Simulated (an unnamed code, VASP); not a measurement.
# One calculation of InAs, two programs

```
In As
1.0
     0.00000    3.13504    3.04373
     3.13504    0.00000    3.04373
     3.13504    3.13504    0.00000
In As
1 1
Direct
  0.00000 0.00000 0.00000
  0.75000 0.75000 0.75000
```

Change from the starting cell: strain +0.030 along x and y, +0.000 along z, atoms carried along.

Alike in both runs: task single point; functional PBEsol; k mesh 18 × 18 × 18; occupations gaussian, width 0.15 eV; no spin polarisation.

|  | VASP | unnamed code |
| --- | --- | --- |
| version | VASP 6.6.1 | unnamed code |
| potentials or method | VASP PAW PBE potentials, release 64 (In_d, As) | scalar-relativistic, plane waves, PAW |
| plane-wave cutoff (eV) | 520 | 420 |
| valence electrons in the cell | 18 | 28 |

The unnamed code gave:

- gap on the k mesh at the Fermi level (eV): none
- pressure (GPa): -2.9
- traceless stress, the component that is largest in VASP (GPa): 0.66

Question: Estimate VASP's values.

Answer: gap on the k mesh at the Fermi level (eV): none; pressure (GPa): -2.8; traceless stress, the component that is largest in VASP (GPa): 0.66.

VASP's potentials were made for PBE, not for PBEsol. A gap of «none» marks a metal or a gap that the smearing closes. VASP's potentials hold 18 valence electrons a cell and the unnamed code's 28, so a difference there can come from the potentials and not from the codes.

How long it took:

|  | VASP | unnamed code |
| --- | --- | --- |
| wall time | not given | 18 s |
| run on | 1 core | 2 threads |
| processor | Intel Xeon 6975P-C (Granite Rapids) | virtual AMD Turin (Zen 5) |
| launch command | `mpirun -np 1 vasp_std > vasp.out` | `dft run input.yaml --threads 2 --pin off --max-ram 5120MiB --backend cpu --events-out ev --progress --plain --runs-dir out` |

Each run was timed once on a host shared with other jobs, which can slow it. A run may also have computed things that aren't shown. The unnamed code was a development build.
